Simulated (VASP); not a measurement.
# Mo (Im-3m) in VASP: notebook, part 2 of 2

VASP 6.6.1. Earlier steps stand in the parts before.

## 3. Electric field gradients, PBE (volume scaled by 1.04)

The input, INCAR:

```
SYSTEM = Mo
PREC = Accurate ; ENCUT = 520
EDIFF = 1E-8 ; ISMEAR = -1
SIGMA = 0.03 ; LREAL = .FALSE.
LASPH = .TRUE. ; NELM = 100
ALGO = Normal ; ISIF = 2
LWAVE = .FALSE. ; LCHARG = .FALSE.
GGA = PE ; LEFG = .TRUE.
NBANDS = 13
```

The input, KPOINTS:

```
Automatic mesh
0
G
  16 16 16
  0 0 0
```

The input, POSCAR:

```
Mo
1.0
   -1.6008091059      1.6008091059      1.6008091059
    1.6008091059     -1.6008091059      1.6008091059
    1.6008091059      1.6008091059     -1.6008091059
Mo
1
Direct
    0.0000000000      0.0000000000      0.0000000000
```

Potentials or basis: VASP PAW PBE potentials, release 64 (Mo_sv).

On the command line:

```bash
cat potpaw_PBE.64/Mo_sv/POTCAR > POTCAR
mpirun -np 1 vasp_std > vasp.out
```

OUTCAR:

```text
SYSTEM = Mo
   PREC = Accurate
   ENCUT = 520
   EDIFF = 1E-8
   ISMEAR = -1
   LREAL = .FALSE.
   LASPH = .TRUE.
   NELM = 100
   ISIF = 2
   GGA = PE

 ion  position               nearest neighbor table
   1  0.000  0.000  0.000-

  LATTYP: Found a body centered cubic cell.
 ALAT       =     3.2016182118

  Lattice vectors:

 A1 = (  -1.6008091059,   1.6008091059,   1.6008091059)
 A2 = (   1.6008091059,  -1.6008091059,   1.6008091059)
 A3 = (   1.6008091059,   1.6008091059,  -1.6008091059)

Analysis of symmetry for initial positions (statically):
=====================================================================
 Subroutine PRICEL returns:
 Original cell was already a primitive cell.

 Routine SETGRP: Setting up the symmetry group for a
 body centered cubic supercell.

 Subroutine GETGRP returns: Found 48 space group operations
 (whereof 48 operations were pure point group operations)
 out of a pool of 48 trial point group operations.

The static configuration has the point symmetry O_h .

Analysis of symmetry for dynamics (positions and initial velocities):
=====================================================================
 Subroutine PRICEL returns:
 Original cell was already a primitive cell.

 Routine SETGRP: Setting up the symmetry group for a
 body centered cubic supercell.

 Subroutine GETGRP returns: Found 48 space group operations
 (whereof 48 operations were pure point group operations)
 out of a pool of 48 trial point group operations.

The dynamic configuration has the point symmetry O_h .

 Subroutine INISYM returns: Found 48 space group operations
 (whereof 48 operations are pure point group operations),
[... 154 lines left out ...]
      4     -22.8154      2.00000
      5       4.7583      2.00000
      6      10.5575      2.00000
      7      10.5575      2.00000
      8      10.5575      2.00000
      9      13.4062      0.00000
     10      13.4062      0.00000
     11      26.5804      0.00000
     12      26.5804      0.00000
     13      26.5804      0.00000
[... 354 lines left out ...]
  band No.  band energies     occupation
      1     -49.2534      2.00000
      2     -23.7562      2.00000
      3     -23.2049      2.00000
      4     -22.9186      2.00000
      5       7.8338      2.00000
      6       9.0960      2.00000
      7      10.0707      2.00000
      8      12.8703      0.00000
      9      14.0888      0.00000
     10      16.1523      0.00000
     11      24.5747      0.00000
     12      26.0081      0.00000
     13      28.8187      0.00000

 [... further k-points ...]
[... 5 lines left out ...]
  --------------------------------------------------------------------------------------
  -------------------------------------------------------------------------------------
  Total       -0.9180511     -0.9180511     -0.9180511      0.0000000     -0.0000000      0.0000000
  in kB      -89.6393715    -89.6393715    -89.6393715      0.0000000     -0.0000000      0.0000000
  external PRESSURE =     -89.6393715 kB  Pullay stress =       0.0000000 kB

 VOLUME and BASIS-vectors are now :
 -----------------------------------------------------------------------------
  energy-cutoff  :      520.00
  volume of cell :       16.41
      direct lattice vectors                 reciprocal lattice vectors
    -1.600809106  1.600809106  1.600809106     0.000000000  0.312342051  0.312342051
     1.600809106 -1.600809106  1.600809106     0.312342051  0.000000000  0.312342051
     1.600809106  1.600809106 -1.600809106     0.312342051  0.312342051  0.000000000

 POSITION                                       TOTAL-FORCE (eV/Angst)
 -----------------------------------------------------------------------------------
      0.00000      0.00000      0.00000         0.000000     -0.000000      0.000000
 -----------------------------------------------------------------------------------
    total drift:                                0.000000      0.000000      0.000000

  FREE ENERGIE OF THE ION-ELECTRON SYSTEM (eV)
  ---------------------------------------------------
  free  energy   TOTEN  =       -10.9238274661 eV

  energy  without entropy=      -10.9224968094  energy(sigma->0) =      -10.92316214

 Electric field gradients (V/A^2)
---------------------------------------------------------------------
 ion       V_xx      V_yy      V_zz      V_xy      V_xz      V_yz
---------------------------------------------------------------------
   1      -0.000     0.000     0.000    -0.000    -0.000    -0.000
---------------------------------------------------------------------

 Electric field gradients after diagonalization (V/A^2)
 (convention: |V_zz| > |V_xx| > |V_yy|)
----------------------------------------------------------------------
 ion       V_xx      V_yy      V_zz     asymmetry (V_yy - V_xx)/ V_zz
----------------------------------------------------------------------
   1       0.000     0.000    -0.000       0.000
----------------------------------------------------------------------

           NMR quadrupolar parameters

 Cq : quadrupolar parameter    Cq=e*Q*V_zz/h
 eta: asymmetry parameters     (V_yy - V_xx)/ V_zz
 Q  : nuclear electric quadrupole moment in mb (millibarn)
----------------------------------------------------------------------
 ion       Cq(MHz)       eta       Q (mb)
----------------------------------------------------------------------
   1      -0.000       0.000       1.000
----------------------------------------------------------------------
```

OSZICAR:

```text
N       E                     dE             d eps       ncg     rms          rms(c)
DAV:   1     0.915218195880E+02    0.91522E+02   -0.81033E+03  3807   0.111E+03
DAV:   2    -0.104750042033E+02   -0.10200E+03   -0.98074E+02  4415   0.307E+02
DAV:   3    -0.116248278018E+02   -0.11498E+01   -0.11474E+01  4090   0.325E+01
DAV:   4    -0.116275153606E+02   -0.26876E-02   -0.26875E-02  4305   0.194E+00
DAV:   5    -0.116275342966E+02   -0.18936E-04   -0.18937E-04  4180   0.142E-01    0.132E+01
DAV:   6    -0.110044670751E+02    0.62307E+00   -0.79456E-01  3855   0.108E+01    0.328E+00
DAV:   7    -0.109270882164E+02    0.77379E-01   -0.14349E-01  4165   0.436E+00    0.105E+00
DAV:   8    -0.109238091339E+02    0.32791E-02   -0.47811E-03  3900   0.878E-01    0.195E-01
DAV:   9    -0.109238196707E+02   -0.10537E-04   -0.21861E-04  4290   0.185E-01    0.645E-02
DAV:  10    -0.109238274663E+02   -0.77955E-05   -0.20202E-05  3980   0.540E-02    0.221E-03
DAV:  11    -0.109238276575E+02   -0.19127E-06   -0.19024E-07  4295   0.543E-03    0.113E-03
DAV:  12    -0.109238274529E+02    0.20465E-06   -0.86099E-09  2850   0.123E-03    0.818E-05
DAV:  13    -0.109238274676E+02   -0.14739E-07   -0.58790E-10  2035   0.354E-04    0.206E-05
DAV:  14    -0.109238274661E+02    0.15277E-08   -0.11190E-10  1985   0.140E-04
   1 F= -.10923827E+02 E0= -.10923162E+02  d E =-.133066E-02
```

Wall time 15 s (1 thread of Intel Xeon Platinum 8488C (Sapphire Rapids), shared host); peak memory 0.15 GiB.

What came out:

```
Free energy            : -10.9238 eV
Pressure               : -9.0 GPa
Band gap on the k mesh : zero (band 7 reaches 15.54 eV, above the bottom of band 8 at 10.56 eV)
```

Caveat: the cell differs from its parent crystal (volume scaled by 1.04); without QUAD_EFG the Cq values of the log hold for a quadrupole moment of 1 mb, not for the nuclei.

## 4. Density of states, PBE

This run uses another cell than the first one, of 15.78 Å³/atom, 0.980 times its volume.

The input, POSCAR:

```
Mo
1.0
   -1.5800170238      1.5800170238      1.5800170238
    1.5800170238     -1.5800170238      1.5800170238
    1.5800170238      1.5800170238     -1.5800170238
Mo
1
Direct
    0.0000000000      0.0000000000      0.0000000000
```

The input, INCAR.step1:

```
SYSTEM = Mo
ALGO = Normal
EDIFF = 1E-7
ENCUT = 520
GGA = PE
ISIF = 2
ISMEAR = -1
LASPH = .True.
LCHARG = .True.
LMAXMIX = 4
LREAL = .False.
LWAVE = .False.
NBANDS = 13
NELM = 80
PREC = Accurate
SIGMA = 0.03
```

The input, KPOINTS.step1:

```
k-points
0
Gamma
  16 16 16
  0 0 0
```

The input, INCAR.step2:

```
SYSTEM = Mo
ALGO = Normal
EDIFF = 1E-7
ENCUT = 520
GGA = PE
ICHARG = 11
ISIF = 2
ISMEAR = -5
LASPH = .True.
LCHARG = .False.
LMAXMIX = 4
LORBIT = 10
LREAL = .False.
LWAVE = .False.
NEDOS = 2001
NELM = 80
PREC = Accurate
SIGMA = 0.03
```

The input, KPOINTS.step2:

```
k-points
0
Gamma
  24 24 24
  0 0 0
```

On the command line:

```bash
cat potpaw_PBE.64/Mo_sv/POTCAR > POTCAR
cp INCAR.step1 INCAR
cp KPOINTS.step1 KPOINTS
mpirun -np 1 vasp_std > vasp.out
cp INCAR.step2 INCAR
cp KPOINTS.step2 KPOINTS
mpirun -np 1 vasp_std > vasp.out
```

Wall time 25 s (1 thread of Intel Xeon 6975P-C (Granite Rapids), shared host); peak memory 0.21 GiB.

The run converged. Its results:

```
Valence electrons inside the program's atomic spheres : Mo 12.48
```

Levels at points of the mesh, in eV from the Fermi level:
```
           k point  band 4  band 5  band 6  band 7  band 8  band 9  band 10  band 11
(0.00, 0.00, 0.00)  -34.59   -7.23   -1.37   -1.37   -1.37    1.62     1.62    14.79
(0.50, 0.00, 0.00)  -34.60   -5.29   -3.38    1.57    1.65    2.27     4.66    11.48
(0.50, 0.50, 0.50)  -35.52   -5.39   -5.39    3.91    3.91    3.91     8.97     8.97
```

Caveat: tetrahedron occupations give inexact forces and stress in metals.

## 5. The runs side by side

| task | cell | k mesh for the DOS | occupations for the DOS | gap on the mesh (eV) | pressure (GPa) |
| --- | --- | --- | --- | --- | --- |
| electric field gradients | a = 2.755 Å, angles 109.5°, 1 atom | - | - | none | -4.5 |
| electric field gradients | a = 2.773 Å, angles 109.5°, 1 atom | - | - | none | -9.0 |
| density of states | a = 2.737 Å, angles 109.5°, 1 atom | 24 × 24 × 24 | tetrahedron | - | - |

Alike in all rows: level PBE; potentials or basis VASP PAW PBE potentials, release 64 (Mo_sv); no spin polarisation; k mesh 16 × 16 × 16; cutoff (eV) 520; smearing fermi-dirac 0.03 eV.

Caveats: tetrahedron occupations give inexact forces and stress in metals (some runs).

Absolute energies hang on the potentials; compare differences alone.
